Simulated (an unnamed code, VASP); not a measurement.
**One calculation of Fe, two programs**

```
Fe
1.0
     2.83135    0.00000    0.00000
     0.00000    2.83135    0.00000
     0.00000    0.00000   18.83140
Fe
3
Cartesian
  0.0000 0.0000 8.0067
  1.4157 1.4157 9.4157
  0.0000 0.0000 10.8247
```

Alike in both runs: functional PBE; k mesh 14 × 14 × 1; occupations fermi-dirac, width 0.1 eV; collinear spin.

The unnamed code relaxed the structure, and its values are those at the end. VASP's run is a single point on that final structure, the one shown.

|  | VASP | unnamed code |
| --- | --- | --- |
| version | VASP 6.6.1 | unnamed code |
| potentials or method | VASP PAW PBE potentials, release 64 (Fe), cutoff 520 eV | all-electron LAPW, scalar-relativistic |

|  | VASP | unnamed code | unnamed code less VASP |
| --- | --- | --- | --- |
| rms of the force components (eV/Å) | 0.009 | 0.002 | -0.0066 |
| net moment per atom (μB) | 2.79 | 2.80 | +0.004 |
| size of the moment on the site where the two differ most (μB) | 2.29 | 2.34 | +0.045 |

Site moments also hang on the region over which each program counts them. The unnamed code ran all-electron here, and VASP with PAW potentials.

Cost of the runs:

- unnamed code: 210 s of wall time on 2 threads of an Arm Neoverse V1, started by `dft run input.yaml --threads 2 --pin off --max-ram 6144MiB --backend cpu --events-out ev --progress --plain --runs-dir out`.

Each run was timed once on a shared host, so it is rough. The unnamed code's time covers its whole relaxation, of 2 steps. The unnamed code was a development build.
